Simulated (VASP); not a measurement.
A run of VASP 6.6.1 is set up as follows.

File INCAR:

```
PREC = Accurate ; ENCUT = 600
EDIFF = 1E-6 ; ISMEAR = 0
SIGMA = 0.1 ; LREAL = F
LASPH = T ; NELM = 100
ALGO = Normal ; ISIF = 3
LWAVE = F ; LCHARG = F
GGA = PE ; IBRION = 2
NSW = 90 ; EDIFFG = -0.04
```

The input KPOINTS:

```
regular mesh
0
Gamma
  6 6 4
```

File POSCAR:

```
Re4RuW
1.0
    4.3713488550      0.0000000000      0.0000000000
   -2.1856744275      3.7856991573      0.0000000000
    0.0000000000      0.0000000000      5.5740471540
Re Ru W
4 1 1
Direct
    0.3333333333      0.6666666667      0.2392365577
    0.3333333333      0.6666666667      0.7607634423
    0.6666666667      0.3333333333      0.7607634423
    0.6666666667      0.3333333333      0.2392365577
    0.0000000000      0.0000000000      0.5000000000
    0.0000000000      0.0000000000      0.0000000000
```

Potentials or basis: VASP PAW PBE potentials, release 64 (Re, Ru_pv, W_sv).

Run with:

```sh
$ cat potpaw_PBE.64/Re/POTCAR potpaw_PBE.64/Ru_pv/POTCAR potpaw_PBE.64/W_sv/POTCAR > POTCAR
$ mpirun -np 1 vasp_std > vasp.out
```

(1) What does it give for the band gap on the k mesh?

(2) Predict the relaxed cell.

(3) Predict the space group after relaxing (to 0.1 Å).

(4) Estimate the relaxed volume.

Answers

(1) zero (bands 28 and 29 overlap by 0.86 eV).

(2) a = 4.386 Å, b = 4.386 Å, c = 5.495 Å, α = 90.00°, β = 90.00°, γ = 120.00°.

(3) P6/mmm (No. 191).

(4) 15.26 Å³/atom.

Caveat: spin-orbit coupling is left out, which moves the levels of the heavy elements.

The PBE cell relaxation behind this (6 atoms in its input) needed 7.9 min of wall time on one MPI rank of Intel Xeon Platinum 8259CL (Skylake/Cascade Lake). The host was shared with other jobs.
